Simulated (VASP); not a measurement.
# Al15InN15 (a cell with a defect) in VASP: a series of runs

Al15InN15 (a cell with a defect) is run at these levels: PBE; tasks: single point.

All numbers are computed with VASP 6.6.1; they aren't measurements. Logs are shortened: lines on timing, memory, paths and dates and some standing lists are left out, and cuts for length are marked.

**1. The cell of the first run**

The cell holds a defect, 31 atoms: a = 6.260 Å, b = 6.260 Å, c = 10.035 Å, α = 90.00°, β = 90.00°, γ = 120.00°.

**2. Single point, PBE**

Input file INCAR:

```
ALGO = Normal
EDIFF = 1E-6
ENCUT = 520
GGA = PE
GGA_COMPAT = False
ISIF = 2
ISMEAR = -1
LASPH = True
LCHARG = False
LREAL = Auto
LWAVE = False
NBANDS = 88
NELECT = 130.0
NELM = 120
PREC = Accurate
SIGMA = 0.01
```

Input file KPOINTS:

```
Automatic mesh
0
Gamma
  1 1 1
  0.25 0.25 0.25
```

Input file POSCAR:

```
Al15InN15
1.0
    6.2595139102      0.0000000601      0.0000000000
   -3.1297570100      5.4208980298      0.0000000000
    0.0000000000      0.0000000000     10.0348065900
Al In N
15 1 15
Direct
    0.3332857593      0.1663808121      0.1879016593
    0.3370080865      0.1617937631      0.7634135166
    0.1617628899      0.3388253408      0.9977258557
    0.3386764121      0.6751930289      0.2442149591
    0.1451321325      0.7894417844      0.5125837370
    0.3417170011      0.6687553053      0.7558531825
    0.1582880055      0.8206874303      0.9984761273
    0.8243250741      0.1609396591      0.2440662458
    0.7105688935      0.3545937298      0.5127512425
    0.8309476334      0.1573194575      0.7560559041
    0.6794047289      0.3418183533      0.9989251736
    0.8312612462      0.6678604427      0.2476477586
    0.6656772992      0.8340121052      0.5054299904
    0.8313547683      0.6684388093      0.7546325608
    0.6671619789      0.8322510856      1.0016433128
    0.1703429470      0.3294328343      0.4952318621
    0.1647512624      0.3350251403      0.1954045280
    0.3330679743      0.1670707503      0.9555394286
    0.1729311003      0.3258354013      0.7049024812
    0.3496086570      0.6996854425      0.4336391940
    0.1621260205      0.8278109700      0.1905594766
    0.3334145418      0.6689076208      0.9419546158
    0.1709395413      0.8330654530      0.6928310707
    0.7998299001      0.1498935336      0.4334918774
    0.6714441517      0.3370955817      0.1905250037
    0.8310272807      0.1667322385      0.9423434118
    0.6659533594      0.3282220923      0.6930688120
    0.8310422819      0.6680260626      0.4413573085
    0.6683704645      0.8310834446      0.1891489401
    0.8312052597      0.6685564742      0.9397737221
    0.6687568845      0.8305802679      0.6912030246
```

Potentials or basis: VASP PAW PBE potentials, release 64 (Al, In_d, N).

On the command line:

```bash
> cat potpaw_PBE.64/Al/POTCAR potpaw_PBE.64/In_d/POTCAR potpaw_PBE.64/N/POTCAR > POTCAR
> mpirun -np 1 vasp_std > vasp.out
```

OUTCAR:

```text
EDIFF = 1E-6
   ENCUT = 520
   GGA = PE
   ISIF = 2
   ISMEAR = -1
   LASPH = True
   LREAL = Auto
   NELECT = 130.0
   NELM = 120
   PREC = Accurate

 ion  position               nearest neighbor table
   1  0.333  0.166  0.188-  17 1.83  25 1.83  21 1.84  18 2.33  11 2.67   3 2.67   7 2.67   8 3.14
                             4 3.14  12 3.19  12 3.19   4 3.22   8 3.22  16 3.55
   2  0.337  0.162  0.763-  19 1.87  23 1.92  27 1.92  18 1.93   7 3.00  11 3.01   3 3.03   6 3.10
                            10 3.11  14 3.13  14 3.13  10 3.15   6 3.16   5 3.23   9 3.23  16 3.24
   3  0.162  0.339  0.998-  22 1.88  26 1.88  18 1.91  17 1.98   1 2.67   6 3.02  10 3.02   7 3.03
                            11 3.03   2 3.03   4 3.07   8 3.08  15 3.13  15 3.13  11 3.23   7 3.23
   4  0.339  0.675  0.244-  21 1.87  29 1.87  20 1.91  17 1.91  15 3.02   7 3.04   8 3.04   3 3.07
                            12 3.11  16 3.14   1 3.14  12 3.15  13 3.16   5 3.18   1 3.22   8 3.22
   5  0.145  0.789  0.513-  20 1.82  23 1.82  28 1.86   9 2.72  16 2.97  14 2.97   6 3.00  13 3.13
                            13 3.15  12 3.16   4 3.18   2 3.23  16 3.31
   6  0.342  0.669  0.756-  22 1.87  31 1.89  23 1.92  19 1.93   5 3.00   3 3.02  15 3.03   7 3.04
                            10 3.06  13 3.07  14 3.07   2 3.10   2 3.16  14 3.19  16 3.20  10 3.20
   7  0.158  0.821  0.998-  22 1.86  30 1.87  18 1.93  21 1.93   1 2.67  11 3.00   2 3.00  14 3.02
                             3 3.03   4 3.04   6 3.04  12 3.07  15 3.11  15 3.15   3 3.23  11 3.26
   8  0.824  0.161  0.244-  25 1.86  29 1.87  24 1.91  17 1.91  15 3.02  11 3.03   4 3.04   3 3.08
                            12 3.11   1 3.14  16 3.14  12 3.15  13 3.17   9 3.18   1 3.22   4 3.22
   9  0.711  0.355  0.513-  24 1.82  27 1.83  28 1.86   5 2.72  16 2.97  14 2.97  10 3.00  13 3.13
                            13 3.15  12 3.16   8 3.18   2 3.23  16 3.31
  10  0.831  0.157  0.756-  26 1.87  31 1.89  19 1.92  27 1.93   9 3.00   3 3.02  15 3.03  11 3.04
                             6 3.06  14 3.06  13 3.07   2 3.11   2 3.15  14 3.20   6 3.20  16 3.20
  11  0.679  0.342  0.999-  26 1.86  30 1.87  25 1.92  18 1.93   1 2.67   7 3.00   2 3.01  14 3.02
                             3 3.03   8 3.03  10 3.04  12 3.06  15 3.11  15 3.15   3 3.23   7 3.26
  12  0.831  0.668  0.248-  29 1.86  25 1.88  21 1.88  28 1.94  15 3.04  11 3.06   7 3.07   4 3.11
                             8 3.11  13 3.15   8 3.15   4 3.15   9 3.16   5 3.16   1 3.19   1 3.19
  13  0.666  0.834  0.505-  24 1.86  31 1.86  20 1.86  28 1.91  10 3.07   6 3.07  14 3.08   9 3.13
                             5 3.13  16 3.13  16 3.13  12 3.15   5 3.15   9 3.15   4 3.16   8 3.17
  14  0.831  0.668  0.755-  30 1.86  31 1.87  23 1.94  27 1.95   9 2.97   5 2.97   7 3.02  11 3.02
                            15 3.05  10 3.06   6 3.07  13 3.08   2 3.13   2 3.13   6 3.19  10 3.20
  15  0.667  0.832  0.002-  29 1.88  30 1.88  22 1.91  26 1.91   8 3.02   4 3.02  10 3.03   6 3.03
                            12 3.04  14 3.05  11 3.11   7 3.11   3 3.13   3 3.13   7 3.15  11 3.15
  16  0.170  0.329  0.495-  20 2.10  24 2.10  19 2.10   9 2.97   5 2.97  13 3.13  13 3.13   4 3.14
                             8 3.14   6 3.20  10 3.20   2 3.24   5 3.31   9 3.31   1 3.55
  17  0.165  0.335  0.195-   1 1.83   4 1.91   8 1.91   3 1.98
  18  0.333  0.167  0.956-   3 1.91   7 1.93  11 1.93   2 1.93   1 2.33
  19  0.173  0.326  0.705-   2 1.87  10 1.92   6 1.93  16 2.10
  20  0.350  0.700  0.434-   5 1.82  13 1.86   4 1.91  16 2.10
  21  0.162  0.828  0.191-   1 1.84   4 1.87  12 1.88   7 1.93
  22  0.333  0.669  0.942-   7 1.86   6 1.87   3 1.88  15 1.91
  23  0.171  0.833  0.693-   5 1.82   2 1.92   6 1.92  14 1.94
  24  0.800  0.150  0.433-   9 1.82  13 1.86   8 1.91  16 2.10
  25  0.671  0.337  0.191-   1 1.83   8 1.86  12 1.88  11 1.92
  26  0.831  0.167  0.942-  11 1.86  10 1.87   3 1.88  15 1.91
  27  0.666  0.328  0.693-   9 1.83   2 1.92  10 1.93  14 1.95
  28  0.831  0.668  0.441-   9 1.86   5 1.86  13 1.91  12 1.94
  29  0.668  0.831  0.189-  12 1.86   4 1.87   8 1.87  15 1.88
  30  0.831  0.669  0.940-  14 1.86  11 1.87   7 1.87  15 1.88
  31  0.669  0.831  0.691-  13 1.86  14 1.87  10 1.89   6 1.89

  LATTYP: Found a hexagonal cell.
 ALAT       =     6.2595139102
 C/A-ratio  =     1.6031287308

  Lattice vectors:

 A1 = (   6.2595139102,   0.0000000601,   0.0000000000)
 A2 = (  -3.1297570100,   5.4208980298,   0.0000000000)
 A3 = (   0.0000000000,   0.0000000000,  10.0348065900)

Analysis of symmetry for initial positions (statically):
=====================================================================
 Subroutine PRICEL returns:
 Original cell was already a primitive cell.

 Routine SETGRP: Setting up the symmetry group for a
 hexagonal supercell.

 Subroutine GETGRP returns: Found  1 space group operations
 (whereof  1 operations were pure point group operations)
 out of a pool of 24 trial point group operations.

The static configuration has the point symmetry C_1 .

Analysis of symmetry for dynamics (positions and initial velocities):
=====================================================================
 Subroutine PRICEL returns:
 Original cell was already a primitive cell.

 Routine SETGRP: Setting up the symmetry group for a
 hexagonal supercell.

 Subroutine GETGRP returns: Found  1 space group operations
 (whereof  1 operations were pure point group operations)
 out of a pool of 24 trial point group operations.

[... 86 lines left out ...]

----------------------------------------------------------------------------------------

 KPOINTS: Automatic mesh

Automatic generation of k-mesh.
 Grid dimensions read from file:
 generate k-points for:    1    1    1

 Generating k-lattice:

  Cartesian coordinates                     Fractional coordinates (reciprocal lattice)
     0.159756813  0.092235641  0.000000000     1.000000000 -0.000000000  0.000000000
    -0.000000002  0.184471279  0.000000000     0.000000000  1.000000000  0.000000000
     0.000000000  0.000000000  0.099653141     0.000000000  0.000000000  1.000000000

  Length of vectors
     0.184471279  0.184471279  0.099653141

  Shift w.r.t. Gamma in fractional coordinates (k-lattice)
     0.250000000  0.250000000  0.250000000

 Subroutine IBZKPT returns following result:
 ===========================================

 Found      6 irreducible k-points:

 Following reciprocal coordinates:
            Coordinates               Weight
  0.250000  0.250000  0.250000      2.000000
 -0.250000  0.500000  0.250000      2.000000
  0.500000  0.250000  0.250000      2.000000
 -0.250000 -0.250000  0.250000      2.000000
  0.250000  0.500000  0.250000      2.000000
  0.500000 -0.250000  0.250000      2.000000
   k-points           NKPTS =      6   k-points in BZ     NKDIM =      6   number of bands    NBANDS=     88
   number of dos      NEDOS =    301   number of ions     NIONS =     31
   total plane-waves  NPLWV = 184320
   dimension x,y,z NGX =    48 NGY =   48 NGZ =   80
   dimension x,y,z NGXF=    96 NGYF=   96 NGZF=  160
   ions per type =              15   1  15
   NGX,Y,Z   is equivalent  to a cutoff of  12.75, 12.75, 13.25 a.u.
   NGXF,Y,Z  is equivalent  to a cutoff of  25.50, 25.50, 26.51 a.u.
 SYSTEM =  unknown system
   PREC   = accura    normal or accurate (medium, high low for compatibility)
   ISTART =      0    job   : 0-new  1-cont  2-samecut
   ICHARG =      2    charge: 1-file 2-atom 10-const
   ISPIN  =      1    spin polarized calculation?
   LNONCOLLINEAR =      F non collinear calculations
   LSORBIT =      F    spin-orbit coupling
   LASPH  =      T    aspherical Exc in radial PAW
   ENCUT  =  520.0 eV  38.22 Ry    6.18 a.u.  11.64 11.64 18.66*2*pi/ulx,y,z
   NELM   =    120;   NELMIN=  2; NELMDL= -5     # of ELM steps
   EDIFF  = 0.1E-05   stopping-criterion for ELM
   LREAL  =      T    real-space projection
   EDIFFG = 0.1E-04   stopping-criterion for IOM
   NSW    =      0    number of steps for IOM
   IBRION =     -1    ionic relax: 0-MD 1-quasi-New 2-CG
   NFREE  =      0    steps in history (QN), initial steepest desc. (CG)
   ISIF   =      2    stress and relaxation
   ISYM   =      2    0-nonsym 1-usesym 2-fastsym
   POTIM  = 0.5000    time-step for ionic-motion
   TEBEG  =    0.0;   TEEND  =   0.0 temperature during run
   PSTRESS=    0.0 pullay stress
   NELECT =     130.0000    total number of electrons
   NUPDOWN=      -1.0000    fix difference up-down
   EMIN   =  10.00;   EMAX   =-10.00  energy-range for DOS
   EFERMI =   0.00;   METHOD = LEGACY
   ISMEAR =    -1;   SIGMA  =   0.01  broadening in eV -4-tet -1-fermi 0-gaus
   EFERMI_NEDOS =   21; number of points for ismear=-14 and -15
   IALGO  =     38    algorithm
   IMIX   =      4    mixing-type and parameters
     AMIX     =   0.40;   BMIX     =  1.00
     AMIX_MAG =   1.60;   BMIX_MAG =  1.00
  volume/ion in A,a.u.               =      10.98        74.12
  Fermi-wavevector in a.u.,A,eV,Ry     =   1.187633  2.244301 19.190645  1.410473
  Thomas-Fermi vector in A             =   2.323780
   LORBIT       =      0    0 simple, 1 ext, 2 COOP (PROOUT), +10 PAW based schemes
   GGA     = PE    functional components
   LHFCALC =     F    Hartree Fock is set to
   AEXX    =    0.0000 exact exchange contribution
   IVDW    =     0    specifies the selected vdW correction
   LEPSILON=     F    determine dielectric tensor
   LRPA    =     F    only Hartree local field effects (RPA)
 non-spin polarized calculation
  energy-cutoff  :      520.00
  volume of cell :      340.50
 maximum number of plane-waves:      9148
 NGX is ok and might be reduce to    48
   NGX = 23   NGY = 23   NGZ = 37

 number of electron     129.9999996 magnetization

 Free energy of the ion-electron system (eV)
  ---------------------------------------------------
  ext. energy  EPLUGINS =         0.00000000
  ---------------------------------------------------
  free energy    TOTEN  =      -245.61124155 eV

  energy without entropy =     -245.61124155  energy(sigma->0) =     -245.61124155

 E-fermi :   6.0273     XC(G=0): -10.6917

 val. band max:        5.7267891217   @ k =  -0.2500   0.5000   0.2500
 cond. band min:       6.8448003419   @ k =  -0.2500  -0.2500   0.2500
 fundamental gap:      1.1180112202
 Fermi energy:         6.0272912952

 k-point     1 :       0.2500    0.2500    0.2500
  band No.  band energies     occupation
      1      -8.7681      2.00000
      2      -8.4856      2.00000
      3      -8.4098      2.00000
      4      -7.9970      2.00000
      5      -7.9804      2.00000
      6      -7.6376      2.00000
[... 469 lines left out ...]
     76      12.8874      0.00000
     77      12.9982      0.00000
 [bands above 77 left out]

------------------------ aborting loop because EDIFF is reached ----------------------------------------

  FORCE on cell =-STRESS in cart. coord.  units (eV):
  Direction    XX          YY          ZZ          XY          YZ          ZX
  --------------------------------------------------------------------------------------
  -------------------------------------------------------------------------------------
  Total      -18.9081464    -18.4970029    -17.1272720      0.3773537     -0.9411084      1.5452912
  in kB      -88.9689947    -87.0344306    -80.5893996      1.7755720     -4.4282220      7.2710990
  external PRESSURE =     -85.5309417 kB  Pullay stress =       0.0000000 kB

 VOLUME and BASIS-vectors are now :
 -----------------------------------------------------------------------------
  energy-cutoff  :      520.00
  volume of cell :      340.50
      direct lattice vectors                 reciprocal lattice vectors
     6.259513910  0.000000060  0.000000000     0.159756813  0.092235641  0.000000000
    -3.129757010  5.420898030  0.000000000    -0.000000002  0.184471279  0.000000000
     0.000000000  0.000000000 10.034806590     0.000000000  0.000000000  0.099653141

 POSITION                                       TOTAL-FORCE (eV/Angst)
 -----------------------------------------------------------------------------------
      1.56548      0.90193      1.88556         0.166032     -0.144550     -0.013347
      1.60313      0.87707      7.66071         0.166490     -0.048289      0.006828
     -0.04788      1.83674     10.01199        -0.184120      0.059505     -0.019591
      0.00676      3.66015      2.45065         0.093217     -0.051718      0.004404
     -1.56230      4.27948      5.14368        -0.009499      0.043047      0.043407
      0.04594      3.62525      7.58484         0.129932     -0.063980      0.015836
[... 23 lines left out ...]
      3.11052      3.62418      9.43045         0.193908     -0.097588     -0.037622
      1.58658      4.50249      6.93609        -0.156751      0.087543     -0.049624
 -----------------------------------------------------------------------------------
    total drift:                                0.000937     -0.002405      0.000327

  FREE ENERGIE OF THE ION-ELECTRON SYSTEM (eV)
  ---------------------------------------------------
  free  energy   TOTEN  =      -245.6112415519 eV

  energy  without entropy=     -245.6112415519  energy(sigma->0) =     -245.61124155
```

Run time: 5.4 min. Hardware: 1 thread of Intel Xeon (Emerald Rapids), shared host; peak memory 0.48 GiB.

What came out:

| Property | Result |
| --- | --- |
| Free energy | -245.6112 eV |
| Largest force | 0.296 eV/Å |

Forces in eV/Å, atoms in the order of the input:
```
Al   0.166 -0.145 -0.013
Al   0.166 -0.048  0.007
Al  -0.184  0.060 -0.020
Al   0.093 -0.052  0.004
Al  -0.009  0.043  0.043
Al   0.130 -0.064  0.016
Al  -0.080  0.076  0.053
Al   0.121 -0.069  0.011
Al  -0.051 -0.050  0.081
Al   0.033 -0.048  0.036
Al  -0.108  0.012 -0.031
Al   0.118 -0.047  0.009
Al  -0.078  0.040  0.017
Al   0.087 -0.101 -0.002
Al  -0.145  0.123  0.007
In  -0.030  0.001  0.011
N   -0.229  0.129  0.135
N    0.175 -0.113  0.014
N   -0.135  0.114 -0.080
N    0.029 -0.251 -0.081
N   -0.134  0.153 -0.055
N    0.179 -0.107  0.014
N   -0.161  0.102  0.076
N    0.242  0.116 -0.071
N   -0.184  0.074 -0.025
N    0.221 -0.130 -0.016
N   -0.136  0.091  0.046
N    0.029  0.012 -0.067
N   -0.160  0.089 -0.033
N    0.194 -0.098 -0.038
N   -0.157  0.088 -0.050
```

Caveat: the k points lie up to 0.58 Å⁻¹ apart; the cell carries a net charge on a neutralising background, which shifts energy and pressure; the cell is charged against a uniform background, so pressure and absolute levels hang on convention; spin-orbit coupling is left out, which moves the levels of the heavy elements.

**3. Single point, PBE**

Input file INCAR:

```
SYSTEM = Al15InN15
  ALGO = Normal
  EDIFF = 1E-6
  ENCUT = 520
  GGA = PE
  GGA_COMPAT = .FALSE.
  ISIF = 2
  ISMEAR = -1
  LASPH = .TRUE.
  LCHARG = .FALSE.
  LREAL = Auto
  LWAVE = .FALSE.
  NBANDS = 88
  NELECT = 130.0
  NELM = 120
  PREC = Accurate
  SIGMA = 0.01
```

KPOINTS is that of step 2.

Input file POSCAR:

```
Al15InN15
1.0
    6.2595139100      0.0000000600      0.0000000000
   -3.1297570100      5.4208980300      0.0000000000
    0.0000000000      0.0000000000     10.0348065900
Al In N
15 1 15
Direct
    0.3306514787      0.1699181529      0.2159136781
    0.3587625724      0.1399301323      0.7281843386
    0.1668489313      0.3335476853      0.9985256726
    0.3382587373      0.6862003231      0.2412326514
    0.1530277232      0.8351907683      0.5072327956
    0.3681621828      0.6970599626      0.7645106990
    0.1619848028      0.8336142767      0.9922025812
    0.8142677529      0.1623468928      0.2410542723
    0.6639017507      0.3456451219      0.5072713614
    0.8027167701      0.1309247929      0.7642342611
    0.6666703073      0.3379272124      0.9920093537
    0.8299658060      0.6700004188      0.2494035114
    0.6619544712      0.8367017670      0.4960254047
    0.8431173828      0.6557745469      0.7552844125
    0.6726968365      0.8281256970      1.0046422828
    0.1427228369      0.3563134707      0.4690902568
    0.1625283609      0.3381906430      0.1942338382
    0.3284637675      0.1712930173      0.9220368043
    0.3190751925      0.1800982006      0.5308311578
    0.3479847367      0.7255902910      0.4289878396
    0.1614056592      0.8373164308      0.1828579339
    0.3365119085      0.6668057506      0.9437801232
    0.1672218397      0.7930732078      0.6940442686
    0.7731215087      0.1503605028      0.4288510159
    0.6630798492      0.3390635555      0.1824661974
    0.8342563802      0.1641965861      0.9434115063
    0.7058203853      0.3313329171      0.6941620586
    0.8266393504      0.6720120781      0.4411482135
    0.6675132182      0.8331877735      0.1880482681
    0.8322959391      0.6675594948      0.9379314804
    0.6776186401      0.8209104718      0.6880505307
```

Potentials or basis: VASP PAW PBE potentials, release 64 (Al, In_d, N).

On the command line:

```bash
> cat potpaw_PBE.64/Al/POTCAR potpaw_PBE.64/In_d/POTCAR potpaw_PBE.64/N/POTCAR > POTCAR
> mpirun -np 1 vasp_std > vasp.out
```

It took 9.9 min on 1 thread of Intel Xeon 8481C, shared host; peak memory 0.49 GiB.

The run converged. Its results:

- Free energy: -243.9298 eV
- Largest force: 0.424 eV/Å

Forces on the atoms (eV/Å):
```
Al   0.185 -0.121  0.020
Al   0.093 -0.027 -0.081
Al  -0.132  0.103 -0.010
Al   0.073 -0.046  0.024
Al  -0.003  0.094  0.009
Al  -0.031 -0.106  0.077
Al  -0.111  0.046  0.018
Al   0.079 -0.054  0.042
Al  -0.084 -0.042  0.015
Al   0.062  0.072  0.081
Al  -0.117  0.069 -0.002
Al   0.129 -0.059  0.030
Al  -0.145  0.071 -0.006
Al   0.123 -0.081 -0.011
Al  -0.105  0.043  0.025
In   0.046 -0.038  0.021
N   -0.253  0.130  0.045
N    0.160 -0.078 -0.032
N    0.169 -0.112 -0.040
N   -0.112 -0.346  0.076
N   -0.166  0.130 -0.002
N    0.147 -0.135 -0.020
N   -0.121  0.240 -0.045
N    0.250  0.334  0.074
N   -0.177  0.060  0.029
N    0.164 -0.091 -0.001
N   -0.282  0.010 -0.063
N    0.152 -0.084 -0.271
N   -0.168  0.085 -0.080
N    0.159 -0.077  0.117
N    0.015  0.008 -0.041
```

Levels at points of the mesh, in eV from the Fermi level:
| k point | band 63 | band 64 | band 65 | band 66 | band 67 | band 68 |
| --- | --- | --- | --- | --- | --- | --- |
| (0.25, 0.25, 0.25) | -0.65 | -0.53 | -0.31 | 1.81 | 3.57 | 3.96 |

Caveat: the k points lie up to 0.58 Å⁻¹ apart; the cell carries a net charge on a neutralising background, which shifts energy and pressure; the cell is charged against a uniform background, so pressure and absolute levels hang on convention; spin-orbit coupling is left out, which moves the levels of the heavy elements.
